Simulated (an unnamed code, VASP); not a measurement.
Ta5N6: VASP beside the unnamed code

The input POSCAR:

```
Ta5N6
1.0
    5.1996298250      0.0000000000      0.0000000000
   -2.5998149125      4.5030115188      0.0000000000
    0.0000000000      0.0000000000     23.7310778219
Ta N
10 12
Direct
    0.0000000000      0.0000000000      0.3160412711
    0.3333333333      0.6666666667      0.3773608474
    0.6666666667      0.3333333333      0.3773608474
    0.0000000000      0.0000000000      0.4386804237
    0.3333333333      0.6666666667      0.5000000000
    0.6666666667      0.3333333333      0.5000000000
    0.0000000000      0.0000000000      0.5613195763
    0.3333333333      0.6666666667      0.6226391526
    0.6666666667      0.3333333333      0.6226391526
    0.0000000000      0.0000000000      0.6839587289
    0.0000000000      0.3924063645      0.3160412711
    0.3924063645      0.0000000000      0.3160412711
    0.6075936355      0.6075936355      0.3160412711
    0.0000000000      0.3924063645      0.4386804237
    0.3924063645      0.0000000000      0.4386804237
    0.6075936355      0.6075936355      0.4386804237
    0.0000000000      0.3924063645      0.5613195763
    0.3924063645      0.0000000000      0.5613195763
    0.6075936355      0.6075936355      0.5613195763
    0.0000000000      0.3924063645      0.6839587289
    0.3924063645      0.0000000000      0.6839587289
    0.6075936355      0.6075936355      0.6839587289
```

The input INCAR.step1:

```
SYSTEM = Ta5N6
ALGO = Normal ; DIPOL = 0.5 0.5 0.500
EDIFF = 1E-4 ; ENCUT = 520
GGA = PE ; IDIPOL = 3
ISMEAR = 0 ; LASPH = .TRUE.
LCHARG = .FALSE. ; LDIPOL = .TRUE.
LREAL = Auto ; LWAVE = .TRUE.
NBANDS = 102 ; NELM = 60
PREC = Accurate ; SIGMA = 0.1
```

File INCAR.step2:

```
SYSTEM = Ta5N6
ALGO = Normal ; DIPOL = 0.5 0.5 0.500
EDIFF = 1E-6 ; ENCUT = 520
IDIPOL = 3 ; ISIF = 2
ISMEAR = 0 ; ISTART = 1
LASPH = .TRUE. ; LCHARG = .TRUE.
LDIPOL = .TRUE. ; LELF = .TRUE.
LMIXTAU = .TRUE. ; LREAL = Auto
LVACPOTAV = .TRUE. ; LVHAR = .TRUE.
LWAVE = .FALSE. ; METAGGA = R2SCAN
NBANDS = 102 ; NELM = 60
PREC = Accurate ; SIGMA = 0.1
```

The input KPOINTS:

```
k-points
0
G
  9 9 1
  0 0 0
```

Input for the unnamed code:

```yaml
crystal:
  lattice:
    - [5.199629825, 0.0, 0.0]
    - [-2.5998149125, 4.5030115188, 0.0]
    - [0.0, 0.0, 23.7310778219]
  atoms:
    - { symbol: Ta, position: [0.0, 0.0, 0.3160412711] }
    - { symbol: "N", position: [0.0, 0.3924063645, 0.3160412711] }
    - { symbol: "N", position: [0.3924063645, 0.0, 0.3160412711] }
    - { symbol: "N", position: [0.6075936355, 0.6075936355, 0.3160412711] }
    - { symbol: Ta, position: [0.3333333333, 0.6666666667, 0.3773608474] }
    - { symbol: Ta, position: [0.6666666667, 0.3333333333, 0.3773608474] }
    - { symbol: Ta, position: [0.0, 0.0, 0.4386804237] }
    - { symbol: "N", position: [0.0, 0.3924063645, 0.4386804237] }
    - { symbol: "N", position: [0.3924063645, 0.0, 0.4386804237] }
    - { symbol: "N", position: [0.6075936355, 0.6075936355, 0.4386804237] }
    - { symbol: Ta, position: [0.3333333333, 0.6666666667, 0.5] }
    - { symbol: Ta, position: [0.6666666667, 0.3333333333, 0.5] }
    - { symbol: Ta, position: [0.0, 0.0, 0.5613195763] }
    - { symbol: "N", position: [0.0, 0.3924063645, 0.5613195763] }
    - { symbol: "N", position: [0.3924063645, 0.0, 0.5613195763] }
    - { symbol: "N", position: [0.6075936355, 0.6075936355, 0.5613195763] }
    - { symbol: Ta, position: [0.3333333333, 0.6666666667, 0.6226391526] }
    - { symbol: Ta, position: [0.6666666667, 0.3333333333, 0.6226391526] }
    - { symbol: Ta, position: [0.0, 0.0, 0.6839587289] }
    - { symbol: "N", position: [0.0, 0.3924063645, 0.6839587289] }
    - { symbol: "N", position: [0.3924063645, 0.0, 0.6839587289] }
    - { symbol: "N", position: [0.6075936355, 0.6075936355, 0.6839587289] }
basis:
  ecutwfc: 500
kpoints:
  mp_grid: { grid: [9, 9, 1] }
hamiltonian:
  xc: r2scan
scf:
  occupations: { method: gaussian, width: 0.1 }
  mixing: { preconditioner: none, beta: 0.7 }
  max_iter: 70
output:
  forces: true
  stress: true
  eigenvalues: true
efield:
  axis: 3
  dipole_correction: true
  ramp_width: 0.04
```

Alike in both runs: task single point; functional r2SCAN; k mesh 9 × 9 × 1; occupations gaussian, width 0.1 eV; no spin polarisation.

|  | VASP | unnamed code |
| --- | --- | --- |
| version | VASP 6.6.1 | unnamed code |
| potentials or method | VASP PAW PBE potentials, release 64 (Ta_pv, N) | scalar-relativistic, plane waves, PAW |
| plane-wave cutoff (eV) | 520 | 500 |
| valence electrons in the cell | 170 | 190 |

```csv
,VASP,unnamed code,unnamed code less VASP
gap on the k mesh at the Fermi level (eV),none,none,-
rms of the force components (eV/Å),1.755,1.768,+0.0136
"work function, face that differs most (eV)",5.34,5.34,0.000
```

VASP's potentials were made for PBE, not for r2SCAN. A gap of «none» marks a metal or a gap that the smearing closes. VASP's potentials hold 170 valence electrons a cell and the unnamed code's 190, so a difference there can come from the potentials and not from the codes.

Spin-orbit coupling is off throughout.

Time and hardware:

- unnamed code: 36 s of wall time on 2 threads of an AMD EPYC 9R45 (Zen 5), started by `dft run input.yaml --threads 2 --pin off --max-ram 5120MiB --backend cpu --events-out ev --progress --plain --runs-dir out`.

Each run was timed once on a shared host, so it is rough. A run may also have computed things that aren't shown. The unnamed code was a development build. These times show the scale of the cost.
